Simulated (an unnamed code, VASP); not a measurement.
# Two plane-wave programs on Ge

File INCAR:

```
SYSTEM = Ge
PREC     = Accurate       ! precision mode
ENCUT    = 520            ! plane-wave cutoff, eV
EDIFF    = 1E-6           ! SCF threshold, eV
ISMEAR   = 0              ! smearing method
SIGMA    = 0.1            ! smearing width, eV
LREAL    = .FALSE.        ! projectors in reciprocal space
LASPH    = .TRUE.         ! aspherical terms in the spheres
NELM     = 80             ! most SCF steps
ALGO     = Normal         ! electronic algorithm
ISIF     = 2              ! what is computed and relaxed
LWAVE    = .FALSE.        ! write WAVECAR
LCHARG   = .TRUE.         ! write CHGCAR
LDIPOL   = .TRUE.       
IDIPOL   = 3            
DIPOL    = 0.5 0.5 0.500
LELF     = .TRUE.         ! ELF
LVHAR    = .TRUE.       
LVACPOTAV= .TRUE.       
NBANDS   = 21             ! bands
```

KPOINTS

```
Automatic mesh
0
G
  12 12 1
  0 0 0
```

POSCAR

```
Ge
1.0
    4.0850000000      0.0000000000      0.0000000000
   -2.0425000000      3.5377137745      0.0000000000
    0.0000000000      0.0000000000     28.0000000000
Ge
2
Direct
    0.3333333333      0.6666666667      0.5101964286
    0.6666666667      0.3333333333      0.4898035714
```

Input for the unnamed code:

```yaml
crystal:
  lattice:
    - [4.085, 0.0, 0.0]
    - [-2.0425, 3.5377137745, 0.0]
    - [0.0, 0.0, 28.0]
  atoms:
    - { symbol: Ge, position: [0.3333333333, 0.6666666667, 0.5101964286] }
    - { symbol: Ge, position: [0.6666666667, 0.3333333333, 0.4898035714] }
  periodic: [true, true, false]
basis:
  ecutwfc: 420
kpoints:
  mp_grid: { grid: [12, 12, 1] }
hamiltonian:
  xc: lda
  pseudopotentials: { kind: paw, paw: { folder: soft_1 } }
scf:
  occupations: { method: gaussian, width: 0.1 }
output:
  forces: true
  stress: true
  eigenvalues: true
```

Alike in both runs: task single point; functional LDA; k mesh 12 × 12 × 1; occupations gaussian, width 0.1 eV; no spin polarisation.

|  | VASP | unnamed code |
| --- | --- | --- |
| version | VASP 6.6.1 | unnamed code |
| potentials or method | VASP PAW LDA potentials, release 64 (Ge_d), cutoff 520 eV | scalar-relativistic, plane waves, PAW |
| valence electrons in the cell | 28 | 28 |

|  | VASP | unnamed code | unnamed code less VASP |
| --- | --- | --- | --- |
| gap on the k mesh at the Fermi level (eV) | none | none | - |
| rms of the force components (eV/Å) | 0.026 | 0.023 | -0.0030 |
| work function, face that differs most (eV) | 4.75 | 4.74 | -0.009 |

LDA's correlation is that of Perdew and Zunger in VASP and of Perdew and Wang (1992) in the unnamed code. Atom by atom the forces differ by 0.003 eV/Å (rms over components). A gap of «none» marks a metal or a gap that the smearing closes.

Cost of the runs:

- unnamed code: 6.3 s of wall time on 1 thread of an Arm Neoverse V2, started by `dft run input.yaml --threads 1 --pin off --max-ram 3072MiB --backend cpu --events-out ev --progress --plain --runs-dir out`.

Each run was timed once on a shared host, so it is rough. A time includes anything else that the run computed. The unnamed code was a development build. These times show the scale of the cost.
